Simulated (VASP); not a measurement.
# HfS2 in VASP: single point with PBE

Aim: the single point of HfS2 with PBE.

Program: VASP 6.6.1. These are calculated values, not measurements. Logs are shortened: lines on timing, memory, paths and dates and some standing lists are left out, and cuts for length are marked.

## Step 1: The cell of the first run

The cell holds a slab with vacuum, 3 atoms: a = 3.669 Å, b = 3.669 Å, c = 24.380 Å, α = 90.00°, β = 90.00°, γ = 120.00°.

## Step 2: Single point, PBE

File INCAR:

```
PREC     = Accurate       # precision mode
ENCUT    = 400            # plane-wave cutoff, eV
EDIFF    = 1E-6           # SCF threshold, eV
ISMEAR   = 0              # smearing method
SIGMA    = 0.04           # smearing width, eV
LREAL    = False          # projectors in reciprocal space
LASPH    = True           # aspherical terms in the spheres
NELM     = 120            # most SCF steps
ALGO     = Normal         # electronic algorithm
ISIF     = 2              # what is computed and relaxed
LWAVE    = False          # write WAVECAR
LCHARG   = False          # write CHGCAR
LDIPOL   = True         
IDIPOL   = 3            
DIPOL    = 0.5 0.5 0.360
GGA      = PE             # functional
NBANDS   = 18             # bands
GGA_COMPAT= False        
NELMDL   = -8
```

File KPOINTS:

```
Automatic mesh
0
Gamma
  12 12 1
```

File POSCAR:

```
HfS2
1.0
    3.6688383920      0.0000000000      0.0000000000
   -1.8344191960      3.1773072499      0.0000000000
    0.0000000000      0.0000000000     24.3800000000
S Hf
2 1
Direct
    0.3333333333      0.6666666667      0.3010603712
    0.6666666667      0.3333333333      0.4190924009
    0.0000000000      0.0000000000      0.3600750304
```

Potentials or basis: VASP PAW PBE potentials, release 64 (S, Hf_pv).

The run is started by

```
cat potpaw_PBE.64/S/POTCAR potpaw_PBE.64/Hf_pv/POTCAR > POTCAR
mpirun -np 1 vasp_std > vasp.out
```

OUTCAR:

```text
PREC = Accurate
   ENCUT = 400
   EDIFF = 1E-6
   ISMEAR = 0
   LREAL = False
   LASPH = True
   NELM = 120
   ISIF = 2
   GGA = PE
   NELMDL = -8

 ion  position               nearest neighbor table
   1  0.333  0.667  0.301-   3 2.56   3 2.56   3 2.56
   2  0.667  0.333  0.419-   3 2.56   3 2.56   3 2.56
   3  0.000  0.000  0.360-   1 2.56   1 2.56   1 2.56   2 2.56   2 2.56   2 2.56

  LATTYP: Found a hexagonal cell.
 ALAT       =     3.6688383920
 C/A-ratio  =     6.6451550587

  Lattice vectors:

 A1 = (   3.6688383920,   0.0000000000,   0.0000000000)
 A2 = (  -1.8344191960,   3.1773072499,   0.0000000000)
 A3 = (   0.0000000000,   0.0000000000,  24.3800000000)

Analysis of symmetry for initial positions (statically):
=====================================================================
 Subroutine PRICEL returns:
 Original cell was already a primitive cell.

 Routine SETGRP: Setting up the symmetry group for a
 hexagonal supercell.

 Subroutine GETGRP returns: Found 12 space group operations
 (whereof  6 operations were pure point group operations)
 out of a pool of 24 trial point group operations.

The static configuration has the point symmetry C_3v.
 The point group associated with its full space group is D_3d.

Analysis of symmetry for dynamics (positions and initial velocities):
=====================================================================
 Subroutine PRICEL returns:
 Original cell was already a primitive cell.

 Routine SETGRP: Setting up the symmetry group for a
 hexagonal supercell.

 Subroutine GETGRP returns: Found 12 space group operations
 (whereof  6 operations were pure point group operations)
 out of a pool of 24 trial point group operations.

The dynamic configuration has the point symmetry C_3v.
 The point group associated with its full space group is D_3d.

 Subroutine INISYM returns: Found 12 space group operations
 (whereof  6 operations are pure point group operations),
 and found     1 'primitive' translations

----------------------------------------------------------------------------------------

                                     Primitive cell

  volume of cell :     284.1983

  direct lattice vectors                    reciprocal lattice vectors
     3.668838392  0.000000000  0.000000000     0.272565835  0.157365958  0.000000000
    -1.834419196  3.177307250  0.000000000     0.000000000  0.314731916  0.000000000
     0.000000000  0.000000000 24.380000000     0.000000000  0.000000000  0.041017227

  length of vectors
     3.668838392  3.668838392 24.380000000     0.314731916  0.314731916  0.041017227

  position of ions in fractional coordinates (direct lattice)
     0.333333333  0.666666667  0.301060371
     0.666666667  0.333333333  0.419092401
     0.000000000  0.000000000  0.360075030

  ion indices of the primitive-cell ions
   primitive index   ion index
                 1           1
                 2           2
                 3           3

----------------------------------------------------------------------------------------

 KPOINTS: Automatic mesh

Automatic generation of k-mesh.
 Grid dimensions read from file:
 generate k-points for:   12   12    1

 Generating k-lattice:

  Cartesian coordinates                     Fractional coordinates (reciprocal lattice)
     0.022713820  0.013113830  0.000000000     0.083333333  0.000000000  0.000000000
     0.000000000  0.026227660  0.000000000     0.000000000  0.083333333  0.000000000
     0.000000000  0.000000000  0.041017227     0.000000000  0.000000000  1.000000000

  Length of vectors
     0.026227660  0.026227660  0.041017227

  Shift w.r.t. Gamma in fractional coordinates (k-lattice)
     0.000000000  0.000000000  0.000000000

 Subroutine IBZKPT returns following result:
 ===========================================

 Found     19 irreducible k-points:

 Following reciprocal coordinates:
            Coordinates               Weight
  0.000000  0.000000  0.000000      1.000000
  0.083333  0.000000  0.000000      6.000000
  0.166667 -0.000000  0.000000      6.000000
  0.250000 -0.000000  0.000000      6.000000
  0.333333 -0.000000  0.000000      6.000000
  0.416667  0.000000  0.000000      6.000000
[... 11 lines left out ...]
  0.333333  0.250000  0.000000     12.000000
  0.333333  0.333333  0.000000      2.000000
   k-points           NKPTS =     19   k-points in BZ     NKDIM =     19   number of bands    NBANDS=     18
   number of dos      NEDOS =    301   number of ions     NIONS =      3
   total plane-waves  NPLWV =  92160
   dimension x,y,z NGX =    24 NGY =   24 NGZ =  160
   dimension x,y,z NGXF=    48 NGYF=   48 NGZF=  320
   ions per type =               2   1
   NGX,Y,Z   is equivalent  to a cutoff of  10.88, 10.88, 10.91 a.u.
   NGXF,Y,Z  is equivalent  to a cutoff of  21.75, 21.75, 21.82 a.u.
 SYSTEM =  unknown system
   PREC   = accura    normal or accurate (medium, high low for compatibility)
   ISTART =      0    job   : 0-new  1-cont  2-samecut
   ICHARG =      2    charge: 1-file 2-atom 10-const
   ISPIN  =      1    spin polarized calculation?
   LNONCOLLINEAR =      F non collinear calculations
   LSORBIT =      F    spin-orbit coupling
   LASPH  =      T    aspherical Exc in radial PAW
   ENCUT  =  400.0 eV  29.40 Ry    5.42 a.u.   5.98  5.98 39.76*2*pi/ulx,y,z
   NELM   =    120;   NELMIN=  2; NELMDL= -8     # of ELM steps
   EDIFF  = 0.1E-05   stopping-criterion for ELM
   LREAL  =      F    real-space projection
   EDIFFG = 0.1E-04   stopping-criterion for IOM
   NSW    =      0    number of steps for IOM
   IBRION =     -1    ionic relax: 0-MD 1-quasi-New 2-CG
   NFREE  =      0    steps in history (QN), initial steepest desc. (CG)
   ISIF   =      2    stress and relaxation
   ISYM   =      2    0-nonsym 1-usesym 2-fastsym
   POTIM  = 0.5000    time-step for ionic-motion
   TEBEG  =    0.0;   TEEND  =   0.0 temperature during run
   PSTRESS=    0.0 pullay stress
   NELECT =      22.0000    total number of electrons
   NUPDOWN=      -1.0000    fix difference up-down
   EMIN   =  10.00;   EMAX   =-10.00  energy-range for DOS
   EFERMI =   0.00;   METHOD = LEGACY
   ISMEAR =     0;   SIGMA  =   0.04  broadening in eV -4-tet -1-fermi 0-gaus
   EFERMI_NEDOS =   21; number of points for ismear=-14 and -15
   IALGO  =     38    algorithm
   IMIX   =      4    mixing-type and parameters
     AMIX     =   0.40;   BMIX     =  1.00
     AMIX_MAG =   1.60;   BMIX_MAG =  1.00
  volume/ion in A,a.u.               =      94.73       639.29
  Fermi-wavevector in a.u.,A,eV,Ry     =   0.697710  1.318482  6.623314  0.486800
  Thomas-Fermi vector in A             =   1.781113
   LORBIT       =      0    0 simple, 1 ext, 2 COOP (PROOUT), +10 PAW based schemes
   GGA     = PE    functional components
   LHFCALC =     F    Hartree Fock is set to
   AEXX    =    0.0000 exact exchange contribution
   IVDW    =     0    specifies the selected vdW correction
   LEPSILON=     F    determine dielectric tensor
   LRPA    =     F    only Hartree local field effects (RPA)
 non-spin polarized calculation
 Gauss-broadening in eV      SIGMA  =   0.04
  energy-cutoff  :      400.00
  volume of cell :      284.20
 maximum number of plane-waves:      5232
 NGX is ok and might be reduce to    24
   NGX = 11   NGY = 11   NGZ = 79

 number of electron      22.0000002 magnetization

 dipolmoment           0.000000      0.000000     -0.000451 electrons x Angstroem

 Free energy of the ion-electron system (eV)
  ---------------------------------------------------
  ext. energy  EPLUGINS =         0.00000000
  ---------------------------------------------------
  free energy    TOTEN  =       -22.91932898 eV

  energy without entropy =      -22.91932898  energy(sigma->0) =      -22.91932898

 E-fermi :  -4.0038     XC(G=0):  -2.6970

 val. band max:       -4.1865917269   @ k =   0.0000   0.0000   0.0000
 cond. band min:      -2.8120883507   @ k =   0.5000  -0.0000   0.0000
 fundamental gap:      1.3745033762
 Fermi energy:        -4.0038470677

 k-point     1 :       0.0000    0.0000    0.0000
  band No.  band energies     occupation
      1     -34.8691      2.00000
      2     -34.7612      2.00000
      3     -34.7612      2.00000
      4     -16.8745      2.00000
      5     -15.5033      2.00000
      6      -8.0972      2.00000
[... 10 lines left out ...]
     17       1.5597      0.00000
     18       1.8515      0.00000

 k-point     2 :       0.0833    0.0000    0.0000
  band No.  band energies     occupation
      1     -34.8669      2.00000
      2     -34.7728      2.00000
      3     -34.7638      2.00000
      4     -16.7978      2.00000
      5     -15.5096      2.00000
      6      -8.0134      2.00000
[... 10 lines left out ...]
     17       1.5119      0.00000
     18       2.0257      0.00000

 k-point     3 :       0.1667   -0.0000    0.0000
  band No.  band energies     occupation
      1     -34.8610      2.00000
      2     -34.8041      2.00000
      3     -34.7709      2.00000
      4     -16.5820      2.00000
      5     -15.5260      2.00000
      6      -7.7917      2.00000
[... 10 lines left out ...]
     17       1.9671      0.00000
     18       2.4174      0.00000

 k-point     4 :       0.2500   -0.0000    0.0000
  band No.  band energies     occupation
      1     -34.8539      2.00000
      2     -34.8455      2.00000
      3     -34.7806      2.00000
      4     -16.2736      2.00000
      5     -15.5416      2.00000
      6      -7.6745      2.00000
[... 10 lines left out ...]
     17       2.5897      0.00000
     18       2.9036      0.00000

 k-point     5 :       0.3333   -0.0000    0.0000
  band No.  band energies     occupation
      1     -34.8890      2.00000
      2     -34.8442      2.00000
      3     -34.7903      2.00000
      4     -15.9688      2.00000
      5     -15.5221      2.00000
      6      -8.0810      2.00000
[... 10 lines left out ...]
     17       2.4703      0.00000
     18       3.4147      0.00000

 k-point     6 :       0.4167    0.0000    0.0000
  band No.  band energies     occupation
      1     -34.9193      2.00000
      2     -34.8383      2.00000
      3     -34.7973      2.00000
      4     -15.8129      2.00000
      5     -15.4126      2.00000
      6      -8.5830      2.00000
[... 202 lines left out ...]
 k-point    16 :       0.4167    0.1667    0.0000
  band No.  band energies     occupation
      1     -34.9158      2.00000
      2     -34.8344      2.00000
      3     -34.8268      2.00000
      4     -15.6659      2.00000
      5     -15.3791      2.00000
      6      -8.4729      2.00000
[... 10 lines left out ...]
     17       3.2836      0.00000
     18       3.3344      0.00000

 k-point    17 :       0.2500    0.2500    0.0000
  band No.  band energies     occupation
      1     -34.8979      2.00000
      2     -34.8380      2.00000
      3     -34.8312      2.00000
      4     -15.5918      2.00000
      5     -15.5491      2.00000
      6      -8.0377      2.00000
[... 10 lines left out ...]
     17       3.6827      0.00000
     18       3.8770      0.00000

 k-point    18 :       0.3333    0.2500    0.0000
  band No.  band energies     occupation
      1     -34.8993      2.00000
      2     -34.8504      2.00000
      3     -34.8333      2.00000
      4     -15.5573      2.00000
      5     -15.4441      2.00000
      6      -8.1144      2.00000
[... 10 lines left out ...]
     17       3.6529      0.00000
     18       4.1115      0.00000

 k-point    19 :       0.3333    0.3333    0.0000
  band No.  band energies     occupation
      1     -34.8783      2.00000
      2     -34.8783      2.00000
      3     -34.8324      2.00000
      4     -15.4773      2.00000
      5     -15.4746      2.00000
      6      -7.8240      2.00000
[... 10 lines left out ...]
     17       3.7705      0.00000
     18       4.9512      0.00000

------------------------ aborting loop because EDIFF is reached ----------------------------------------

 vacuum level on the upper side and lower side of the slab       (xc-potential included)        -0.046        -0.040

  FORCE on cell =-STRESS in cart. coord.  units (eV):
  Direction    XX          YY          ZZ          XY          YZ          ZX
  --------------------------------------------------------------------------------------
  -------------------------------------------------------------------------------------
  Total       -0.5866463     -0.5866463     -0.2119965      0.0000000      0.0000000      0.0000000
  in kB       -3.3072378     -3.3072378     -1.1951373      0.0000000      0.0000000      0.0000000
  external PRESSURE =      -2.6032043 kB  Pullay stress =       0.0000000 kB

 VOLUME and BASIS-vectors are now :
 -----------------------------------------------------------------------------
  energy-cutoff  :      400.00
  volume of cell :      284.20
      direct lattice vectors                 reciprocal lattice vectors
     3.668838392  0.000000000  0.000000000     0.272565835  0.157365958  0.000000000
    -1.834419196  3.177307250  0.000000000     0.000000000  0.314731916  0.000000000
     0.000000000  0.000000000 24.380000000     0.000000000  0.000000000  0.041017227

 POSITION                                       TOTAL-FORCE (eV/Angst)
 -----------------------------------------------------------------------------------
     -0.00000      2.11820      7.33985        -0.000000      0.000000      0.065119
      1.83442      1.05910     10.21747         0.000000      0.000000     -0.065119
      0.00000      0.00000      8.77863         0.000000     -0.000000      0.000000
 -----------------------------------------------------------------------------------
    total drift:                               -0.000000     -0.000000     -0.061275

  FREE ENERGIE OF THE ION-ELECTRON SYSTEM (eV)
  ---------------------------------------------------
  free  energy   TOTEN  =       -22.9193289830 eV

  energy  without entropy=      -22.9193289830  energy(sigma->0) =      -22.91932898

 vacuum level on the upper side and lower side of the slab         2.173         2.179
```

It took 87 s on 1 thread of Intel Xeon 8481C, shared host; peak memory 0.29 GiB.

What came out:

| Property | Result |
| --- | --- |
| Free energy | -22.9193 eV |
| Largest force | 0.065 eV/Å |
| Band gap on the k mesh | 1.37 eV (least direct gap 2.10 eV) |

Forces in eV/Å, atoms in the order of the input:
```
S    0.000  0.000  0.065
S    0.000  0.000 -0.065
Hf   0.000  0.000  0.000
```

Caveat: spin-orbit coupling is left out, which moves the levels of the heavy elements.
